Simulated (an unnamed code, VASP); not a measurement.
PtSe2: VASP beside the unnamed code

Contents of POSCAR:

```
PtSe2
1.0
    3.7240006046      0.0000000000      0.0279300045
   -1.8620003023      3.2250791273     -0.0139650023
    0.0379650000      0.0000000000      5.0620000000
Pt Se
1 2
Direct
    0.0000000000      0.0000000000      0.0000000000
    0.3333333333      0.6666666667      0.2500000000
    0.6666666667      0.3333333333      0.7500000000
```

File INCAR.step1:

```
SYSTEM = PtSe2
ALGO = Normal ; EDIFF = 1E-4
ENCUT = 520 ; GGA = PE
ISMEAR = 0 ; LASPH = .TRUE.
LCHARG = .FALSE. ; LREAL = .FALSE.
LWAVE = .TRUE. ; NBANDS = 18
NELM = 80 ; PREC = Accurate
SIGMA = 0.15
```

File INCAR.step2:

```
SYSTEM = PtSe2
ALGO = Normal ; EDIFF = 1E-6
ENCUT = 520 ; ISIF = 2
ISMEAR = 0 ; ISTART = 1
LASPH = .TRUE. ; LCHARG = .FALSE.
LMIXTAU = .TRUE. ; LREAL = .FALSE.
LWAVE = .FALSE. ; METAGGA = R2SCAN
NBANDS = 18 ; NELM = 80
PREC = Accurate ; SIGMA = 0.15
```

Contents of KPOINTS:

```
k-points
0
G
  12 12 10
  0 0 0
```

Input for the unnamed code:

```yaml
crystal:
  lattice:
    - [3.7240006046, 0.0, 0.0279300045]
    - [-1.8620003023, 3.2250791273, -0.0139650023]
    - [0.037965, 0.0, 5.062]
  atoms:
    - { symbol: Pt, position: [0.0, 0.0, 0.0] }
    - { symbol: Se, position: [0.3333333333, 0.6666666667, 0.25] }
    - { symbol: Se, position: [0.6666666667, 0.3333333333, 0.75] }
basis:
  ecutwfc: 500
kpoints:
  mp_grid: { grid: [12, 12, 10] }
hamiltonian:
  xc: r2scan
scf:
  occupations: { method: gaussian, width: 0.15 }
output:
  forces: true
  stress: true
  eigenvalues: true
```

Change from the starting cell: strain +0.0150 x Voigt [0, 0, 0, 0, 1, 0], atoms carried along.

Alike in both runs: task single point; functional r2SCAN; k mesh 12 × 12 × 10; occupations gaussian, width 0.15 eV; no spin polarisation.

|  | VASP | unnamed code |
| --- | --- | --- |
| version | VASP 6.6.1 | unnamed code |
| potentials or method | VASP PAW PBE potentials, release 64 (Pt, Se) | scalar-relativistic, plane waves, PAW |
| plane-wave cutoff (eV) | 520 | 500 |
| valence electrons in the cell | 22 | 50 |

The unnamed code gave:

- gap on the k mesh at the Fermi level (eV): none
- pressure (GPa): 4.9
- traceless stress, the component that is largest in VASP (GPa): -1.43
- rms of the force components (eV/Å): 0.190

Problem. Which values does VASP return?

Solution. gap on the k mesh at the Fermi level (eV): none; pressure (GPa): 5.0; traceless stress, the component that is largest in VASP (GPa): -1.43; rms of the force components (eV/Å): 0.197.

VASP's potentials were made for PBE, not for r2SCAN. Atom by atom the forces differ by 0.008 eV/Å (rms over components). A gap of «none» marks a metal or a gap that the smearing closes. VASP's potentials hold 22 valence electrons a cell and the unnamed code's 50, so a difference there can come from the potentials and not from the codes.

Spin-orbit coupling is off throughout.

How long it took:

|  | VASP | unnamed code |
| --- | --- | --- |
| wall time | not given | 116 s |
| run on | 1 core | 1 thread |
| processor | virtual AMD Turin | Intel Xeon at 2.7 GHz |
| launch command | `mpirun -np 1 vasp_std > vasp.out` | `dft run input.yaml --threads 1 --pin off --max-ram 2560MiB --backend cpu --events-out ev --progress --plain --runs-dir out` |

Each run was timed once on a host shared with other jobs, which can slow it. A run may also have computed things that aren't shown. The unnamed code was a development build.
